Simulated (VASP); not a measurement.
Wanted: the native input for a VASP 6.6.1 run.

```
Task                   : single point
Functional             : PBE
Potentials or basis    : VASP PAW PBE potentials, release 64 (Ti_sv, N)
Cutoff                 : 520 eV
k mesh                 : 6 × 6 × 1
Occupations            : methfessel-paxton, width 0.1 eV
Spin                   : no spin polarisation
Dipole correction      : yes
Further INCAR settings : ALGO = Normal; EDIFF = 1e-06; NBANDS = 82; NELMDL = -8
```

The structure of TiN lies in POSCAR:

```
TiN
1.0
    0.0000000292      6.2656418409      0.0000000000
   -5.4262050198     -3.1328208952      0.0000000000
    0.0000000000      0.0000000000     25.4309381665
Ti N
8 8
Direct
    0.0000000000      1.0000000000      0.6363851692
   -0.0251896726      0.5049492901      0.6158296408
    0.5301389627      1.0251896726      0.6158296408
    0.4950507099      0.4698610373      0.6158296408
    0.3581164077      0.1741582536      0.7199654375
    0.3333333333      0.6666666667      0.7142156585
    0.8258417464      0.1839581541      0.7199654375
    0.8160418459      0.6418835923      0.7199654375
    0.1698562764      0.3594025700      0.6500529174
    0.1895462936      0.8301437236      0.6500529174
    0.6666666667      0.3333333333      0.6655763639
    0.6405974300      0.8104537064      0.6500529174
    0.4923369598      0.4992792404      0.7478024095
    0.5007207596     -0.0069422806      0.7478024095
    0.0069422806      0.5076630402      0.7478024095
    0.0000000000      0.0000000000      0.7257378225
```

These files were run (other wordings do the same):

INCAR

```
ALGO = Normal
DIPOL = 0.5 0.5 0.684
EDIFF = 1E-6
ENCUT = 520
GGA = PE
GGA_COMPAT = F
IDIPOL = 3
ISIF = 2
ISMEAR = 1
LASPH = T
LCHARG = T
LDIPOL = T
LELF = T
LREAL = F
LVACPOTAV = T
LVHAR = T
LWAVE = F
NBANDS = 82
NELM = 120
NELMDL = -8
PREC = Accurate
SIGMA = 0.1
```

KPOINTS

```
k-points
0
Gamma
  6 6 1
```

Potentials or basis: VASP PAW PBE potentials, release 64 (Ti_sv, N).

Launch:

```sh
$ cat potpaw_PBE.64/Ti_sv/POTCAR potpaw_PBE.64/N/POTCAR > POTCAR
$ mpirun -np 1 vasp_std > vasp.out
```

Results of the run:

| Item | Value |
| --- | --- |
| Largest force | 1.622 eV/Å |
| Band gap on the k mesh | zero (bands 68 and 69 overlap by 0.01 eV) |

Wall time 37 min on 1 thread of Oxide Virtual Turin-like Processor (shared host), peak memory 1 GiB.
